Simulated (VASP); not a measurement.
## Al3Ge2As3 (an interface model): single point with PBEsol

Crystal: Al3Ge2As3 (an interface model).

```
Ge As Al
1.0
     2.83705   -2.83705    0.00000
     0.00000    0.00000    5.67410
    -5.67475   -5.67475    0.00000
Ge As Al
2 3 3
Direct
  0.99657 0.99884 0.99968
  0.49741 0.74884 0.00552
  0.99379 0.24963 0.74912
  0.99510 0.24627 0.25464
  0.49639 0.75431 0.49866
  0.99140 0.99791 0.49695
  0.49536 0.49515 0.74933
  0.50038 0.50162 0.25127
```

```
Program                : VASP 6.6.1
Task                   : single point
Functional             : PBEsol
Potentials or basis    : VASP PAW PBE potentials, release 64 (Ge_d, As, Al)
Cutoff                 : 520 eV
k mesh                 : 2 × 2 × 1
Occupations            : fermi-dirac, width 0.05 eV
Spin                   : no spin polarisation
Dipole correction      : no
Further INCAR settings : ALGO = Normal; EDIFF = 1e-06; NBANDS = 36
```

```yaml
Pressure: 3.0 GPa
Largest_force: 0.707 eV/Å
Band_gap_on_the_k_mesh: 0.35 eV, indirect (least direct gap 0.45 eV)
```

Forces on the atoms (eV/Å):
```
Ge  -0.113 -0.128 -0.557
Ge   0.435  0.464  0.047
As   0.072  0.000 -0.082
As   0.450  0.240  0.406
As  -0.266 -0.046 -0.310
Al  -0.151 -0.406 -0.226
Al  -0.136 -0.072  0.690
Al  -0.291 -0.052  0.032
```

Stress tensor (GPa, compression positive):
```
 5.59  0.24  0.38
 0.24  5.59  0.40
 0.38  0.40 -2.18
```

Levels at points of the mesh, in eV from the valence-band top:
```csv
k point,band 24,band 25,band 26,band 27,band 28,band 29
"(0.00, 0.00, 0.00)",-0.38,-0.24,0.00,0.45,1.03,1.82
"(0.50, 0.00, 0.00)",-2.39,-1.91,-0.55,0.62,0.76,0.79
"(0.00, 0.50, 0.00)",-1.27,-1.01,-0.79,0.45,1.44,1.53
"(0.50, 0.50, 0.00)",-1.48,-1.11,-0.47,0.35,1.89,3.45
```

Run time: 66 s on 1 thread of AMD EPYC 7R13, on a shared host, peak memory 0.22 GiB.

Caveat: the k points lie up to 0.78 Å⁻¹ apart; the PAW data sets were made with another functional, which shifts forces and pressure a little.
